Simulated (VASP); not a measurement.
Input of a VASP 6.6.1 run:

Contents of INCAR:

```
PREC = Accurate
ENCUT = 750
EDIFF = 1E-6
ISMEAR = 0
SIGMA = 0.1
LREAL = F
LASPH = T
NELM = 120
ALGO = Normal
ISIF = 2
LWAVE = F
LCHARG = T
GGA = CA
LELF = T
LVHAR = T
NBANDS = 13
GGA_COMPAT = F
```

KPOINTS

```
regular mesh
0
Gamma
  6 6 6
```

POSCAR

```
Li2S
1.0
    0.0000000000      2.8351678400      2.8351678400
    2.8351678400      0.0000000000      2.8351678400
    2.8351678400      2.8351678400      0.0000000000
Li S
2 1
Direct
    0.7500000000      0.7500000000      0.7500000000
    0.2500000000      0.2500000000      0.2500000000
    0.0000000000      0.0000000000      0.0000000000
```

Potentials or basis: VASP PAW LDA potentials, release 64 (Li_sv, S).

Command:

```sh
$ cat potpaw_LDA.64/Li_sv/POTCAR potpaw_LDA.64/S/POTCAR > POTCAR
$ mpirun -np 1 vasp_std > vasp.out
```

(1) Estimate the band gap on the k mesh.

(2) Estimate the pressure.

## Answers

(1) 3.16 eV (least direct gap 4.14 eV).

(2) -2.4 GPa.

The LDA single point behind this (3 atoms in its input) took 25 s on one MPI rank of Intel Xeon 8259CL. The host was shared, so the time is rough.
